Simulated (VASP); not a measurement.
# MgN2O in VASP: notebook, part 2 of 2

VASP 6.6.1. The steps go on from the part before.

## (4) Single point, PBE+D3(BJ)

Contents of INCAR:

```
PREC = Accurate
ENCUT = 520
EDIFF = 1E-6
ISMEAR = 0
SIGMA = 0.05
LREAL = False
LASPH = True
NELM = 120
ALGO = Normal
ISIF = 2
LWAVE = False
LCHARG = True
LDIPOL = True
IDIPOL = 3
DIPOL = 0.5 0.5 0.310
GGA = PE
IVDW = 12
LELF = True
LVHAR = True
LVACPOTAV = True
NBANDS = 17
GGA_COMPAT = False
NELMDL = -8
```

Contents of KPOINTS:

```
regular mesh
0
Gamma
  9 9 1
```

Contents of POSCAR:

```
MgN2O
1.0
    3.2945171183      0.0000000000      0.0000000000
   -1.6472585592      2.8531355176      0.0000000000
    0.0000000000      0.0000000000     18.8000000000
Mg O N
1 1 2
Direct
    0.3333333333      0.6666666667      0.2127659574
    0.6666666667      0.3333333333      0.2127659574
    1.0000000000      1.0000000000      0.3776595745
    1.0000000000      1.0000000000      0.4361702128
```

Potentials or basis: VASP PAW PBE potentials, release 64 (Mg, O, N).

On the command line:

```sh
> cat potpaw_PBE.64/Mg/POTCAR potpaw_PBE.64/O/POTCAR potpaw_PBE.64/N/POTCAR > POTCAR
> mpirun -np 1 vasp_std > vasp.out
```

OUTCAR:

```text
PREC = Accurate
   ENCUT = 520
   EDIFF = 1E-6
   ISMEAR = 0
   LREAL = False
   LASPH = True
   NELM = 120
   ISIF = 2
   GGA = PE
   IVDW = 12
   NELMDL = -8
 IVDW          = 12

 ion  position               nearest neighbor table
   1  0.333  0.667  0.213-   2 1.90   2 1.90   2 1.90
   2  0.667  0.333  0.213-   1 1.90   1 1.90   1 1.90
   3  0.000  0.000  0.378-   4 1.10
   4  0.000  0.000  0.436-   3 1.10

  LATTYP: Found a hexagonal cell.
 ALAT       =     3.2945171183
 C/A-ratio  =     5.7064508469

  Lattice vectors:

 A1 = (   3.2945171183,   0.0000000000,   0.0000000000)
 A2 = (  -1.6472585592,   2.8531355176,   0.0000000000)
 A3 = (   0.0000000000,   0.0000000000,  18.8000000000)

Analysis of symmetry for initial positions (statically):
=====================================================================
 Subroutine PRICEL returns:
 Original cell was already a primitive cell.

 Routine SETGRP: Setting up the symmetry group for a
 hexagonal supercell.

 Subroutine GETGRP returns: Found  6 space group operations
 (whereof  6 operations were pure point group operations)
 out of a pool of 24 trial point group operations.

The static configuration has the point symmetry C_3v.

Analysis of symmetry for dynamics (positions and initial velocities):
=====================================================================
 Subroutine PRICEL returns:
 Original cell was already a primitive cell.

 Routine SETGRP: Setting up the symmetry group for a
 hexagonal supercell.

 Subroutine GETGRP returns: Found  6 space group operations
 (whereof  6 operations were pure point group operations)
 out of a pool of 24 trial point group operations.

The dynamic configuration has the point symmetry C_3v.

 Subroutine INISYM returns: Found  6 space group operations
 (whereof  6 operations are pure point group operations),
 and found     1 'primitive' translations

----------------------------------------------------------------------------------------

                                     Primitive cell

  volume of cell :     176.7144

  direct lattice vectors                    reciprocal lattice vectors
     3.294517118  0.000000000  0.000000000     0.303534620  0.175245794  0.000000000
    -1.647258559  2.853135518  0.000000000     0.000000000  0.350491589  0.000000000
     0.000000000  0.000000000 18.800000000     0.000000000  0.000000000  0.053191489

  length of vectors
     3.294517118  3.294517118 18.800000000     0.350491589  0.350491589  0.053191489

  position of ions in fractional coordinates (direct lattice)
     0.333333333  0.666666667  0.212765957
     0.666666667  0.333333333  0.212765957
     0.000000000  0.000000000  0.377659575
     0.000000000  0.000000000  0.436170213

  ion indices of the primitive-cell ions
   primitive index   ion index
                 1           1
                 2           2
                 3           3
                 4           4

----------------------------------------------------------------------------------------

 KPOINTS: regular mesh
[... 30 lines left out ...]
  0.111111  0.111111  0.000000      6.000000
  0.222222  0.111111  0.000000     12.000000
  0.333333  0.111111  0.000000     12.000000
  0.444444  0.111111  0.000000      6.000000
  0.222222  0.222222  0.000000      6.000000
  0.333333  0.222222  0.000000     12.000000
  0.333333  0.333333  0.000000      2.000000
   k-points           NKPTS =     12   k-points in BZ     NKDIM =     12   number of bands    NBANDS=     17
   number of dos      NEDOS =    301   number of ions     NIONS =      4
   total plane-waves  NPLWV = 109760
   dimension x,y,z NGX =    28 NGY =   28 NGZ =  140
   dimension x,y,z NGXF=    56 NGYF=   56 NGZF=  280
   ions per type =               1   1   2
   NGX,Y,Z   is equivalent  to a cutoff of  14.13, 14.13, 12.38 a.u.
   NGXF,Y,Z  is equivalent  to a cutoff of  28.26, 28.26, 24.76 a.u.
 SYSTEM =  unknown system
   PREC   = accura    normal or accurate (medium, high low for compatibility)
   ISTART =      0    job   : 0-new  1-cont  2-samecut
   ICHARG =      2    charge: 1-file 2-atom 10-const
   ISPIN  =      1    spin polarized calculation?
   LNONCOLLINEAR =      F non collinear calculations
   LSORBIT =      F    spin-orbit coupling
   LASPH  =      T    aspherical Exc in radial PAW
   ENCUT  =  520.0 eV  38.22 Ry    6.18 a.u.   6.13  6.13 34.96*2*pi/ulx,y,z
   NELM   =    120;   NELMIN=  2; NELMDL= -8     # of ELM steps
   EDIFF  = 0.1E-05   stopping-criterion for ELM
   LREAL  =      F    real-space projection
   EDIFFG = 0.1E-04   stopping-criterion for IOM
   NSW    =      0    number of steps for IOM
   IBRION =     -1    ionic relax: 0-MD 1-quasi-New 2-CG
   NFREE  =      0    steps in history (QN), initial steepest desc. (CG)
   ISIF   =      2    stress and relaxation
   ISYM   =      2    0-nonsym 1-usesym 2-fastsym
   POTIM  = 0.5000    time-step for ionic-motion
   TEBEG  =    0.0;   TEEND  =   0.0 temperature during run
   PSTRESS=    0.0 pullay stress
   NELECT =      18.0000    total number of electrons
   NUPDOWN=      -1.0000    fix difference up-down
   EMIN   =  10.00;   EMAX   =-10.00  energy-range for DOS
   EFERMI =   0.00;   METHOD = LEGACY
   ISMEAR =     0;   SIGMA  =   0.05  broadening in eV -4-tet -1-fermi 0-gaus
   EFERMI_NEDOS =   21; number of points for ismear=-14 and -15
   IALGO  =     38    algorithm
   IMIX   =      4    mixing-type and parameters
     AMIX     =   0.40;   BMIX     =  1.00
     AMIX_MAG =   1.60;   BMIX_MAG =  1.00
  volume/ion in A,a.u.               =      44.18       298.13
  Fermi-wavevector in a.u.,A,eV,Ry     =   0.764554  1.444798  7.953194  0.584543
  Thomas-Fermi vector in A             =   1.864481
   LORBIT       =      0    0 simple, 1 ext, 2 COOP (PROOUT), +10 PAW based schemes
   GGA     = PE    functional components
   LHFCALC =     F    Hartree Fock is set to
   AEXX    =    0.0000 exact exchange contribution
   IVDW    =    12    specifies the selected vdW correction
   LEPSILON=     F    determine dielectric tensor
   LRPA    =     F    only Hartree local field effects (RPA)
 non-spin polarized calculation
 Gauss-broadening in eV      SIGMA  =   0.05
  energy-cutoff  :      520.00
  volume of cell :      176.71
 maximum number of plane-waves:      4788
 NGX is ok and might be reduce to    28
   NGX = 13   NGY = 13   NGZ = 69

 dipolmoment           0.000000      0.000000     -0.004839 electrons x Angstroem

 number of electron      18.0000000 magnetization

 dipolmoment           0.000000      0.000000      0.006011 electrons x Angstroem

 Free energy of the ion-electron system (eV)
  ---------------------------------------------------
  ext. energy  EPLUGINS =         0.00000000
  ---------------------------------------------------
  free energy    TOTEN  =       -27.52884062 eV

  energy without entropy =      -27.52884062  energy(sigma->0) =      -27.52884062

 E-fermi :  -3.5295     XC(G=0):  -3.4359

 val. band max:       -3.7531678110   @ k =   0.3333   0.3333   0.0000
 cond. band min:      -1.4724285792   @ k =   0.4444  -0.0000   0.0000
 fundamental gap:      2.2807392318
 Fermi energy:        -3.5295078096

 k-point     1 :       0.0000    0.0000    0.0000
  band No.  band energies     occupation
      1     -27.1345      2.00000
      2     -19.0817      2.00000
      3     -12.4216      2.00000
      4      -9.6664      2.00000
      5      -9.6664      2.00000
      6      -9.3153      2.00000
[... 217 lines left out ...]
      4     -10.6009      2.00000
      5     -10.5971      2.00000
      6      -8.5439      2.00000
[... 9 lines left out ...]
     16       6.2950      0.00000
     17       7.0199      0.00000

------------------------ aborting loop because EDIFF is reached ----------------------------------------

 Edisp (eV)   -0.34163

 E8    (eV) :    -0.1193

  FORCE on cell =-STRESS in cart. coord.  units (eV):
  Direction    XX          YY          ZZ          XY          YZ          ZX
  --------------------------------------------------------------------------------------
  -------------------------------------------------------------------------------------
  Total       0.28407     0.28407     2.16778    -0.00000     0.00000     0.00000
  in kB       2.57552     2.57552    19.65415    -0.00000     0.00000     0.00000
  external pressure =        8.27 kB  Pullay stress =        0.00 kB

 VOLUME and BASIS-vectors are now :
 -----------------------------------------------------------------------------
  energy-cutoff  :      520.00
  volume of cell :      176.71
      direct lattice vectors                 reciprocal lattice vectors
     3.294517118  0.000000000  0.000000000     0.303534620  0.175245794  0.000000000
    -1.647258559  2.853135518  0.000000000     0.000000000  0.350491589  0.000000000
     0.000000000  0.000000000 18.800000000     0.000000000  0.000000000  0.053191489

 POSITION                                       TOTAL-FORCE (eV/Angst)
 -----------------------------------------------------------------------------------
     -0.00000      1.90209      4.00000         0.000000     -0.000000      0.021348
      1.64726      0.95105      4.00000        -0.000000      0.000000     -0.008359
      0.00000      0.00000      7.10000         0.000000     -0.000000     -2.123066
      0.00000      0.00000      8.20000         0.000000     -0.000000      2.110077
 -----------------------------------------------------------------------------------
    total drift:                               -0.000000      0.000000     -0.000041

  FREE ENERGIE OF THE ION-ELECTRON SYSTEM (eV)
  ---------------------------------------------------
  free  energy   TOTEN  =       -27.8704677000 eV

  energy  without entropy=      -27.8704677000  energy(sigma->0) =      -27.87046770

 vacuum level on the upper side and lower side of the slab         1.937         1.821
```

stdout:

```text
POSCAR found type information on POSCAR MgO N
 POSCAR found :  3 types and       4 ions
 scaLAPACK will be used
 LDA part: xc-table for (Slater+PW92), standard interpolation
 POSCAR, INCAR and KPOINTS ok, starting setup
 FFT: planning ... GRIDC
 FFT: planning ... GRID_SOFT
 FFT: planning ... GRID
 WAVECAR not read
 entering main loop
 -----------------------------------------------------------------------------
|                                                                             |
|           W    W    AA    RRRRR   N    N  II  N    N   GGGG   !!!           |
|           W    W   A  A   R    R  NN   N  II  NN   N  G    G  !!!           |
|           W    W  A    A  R    R  N N  N  II  N N  N  G       !!!           |
|           W WW W  AAAAAA  RRRRR   N  N N  II  N  N N  G  GGG   !            |
|           WW  WW  A    A  R   R   N   NN  II  N   NN  G    G                |
|           W    W  A    A  R    R  N    N  II  N    N   GGGG   !!!           |
|                                                                             |
|     Did not find any points to average over, which means that no vacuum     |
|     field-free region was found. Please increase the size of  your cell     |
|     in the dimension of the dipole correction to obtain accurate            |
|     workfunction values.                                                    |
|                                                                             |
 -----------------------------------------------------------------------------
```

It took 56 s on 1 thread of Intel Xeon 8481C, shared host; peak memory 0.34 GiB.

What came out:

- Free energy: -27.8705 eV
- Largest force: 2.123 eV/Å
- Band gap on the k mesh: 2.28 eV (least direct gap 2.38 eV)
- Dispersion energy per atom: -0.085 eV

Forces in eV/Å, atoms in the order of the input:
```
Mg   0.000  0.000  0.021
O    0.000  0.000 -0.008
N    0.000  0.000 -2.123
N    0.000  0.000  2.110
```

Caveat: the standard files for N, O and F lose accuracy on very short bonds.

## (5) Overview

```csv
cell,gap on the mesh (eV),largest force (eV/Å)
"as given, atomic positions A",2.15,2.15
"as given, atomic positions B",1.99,2.12
"as given, atomic positions C",2.28,2.12
```

Alike in all rows: task single point; level PBE+D3(BJ); potentials or basis VASP PAW PBE potentials, release 64 (Mg, O, N); no spin polarisation; k mesh 9 × 9 × 1; cutoff (eV) 520; smearing gaussian 0.05 eV.

Caveats: the standard files for N, O and F lose accuracy on very short bonds.

Total energies depend on the potentials used, so only differences within one code and one set of settings carry meaning.
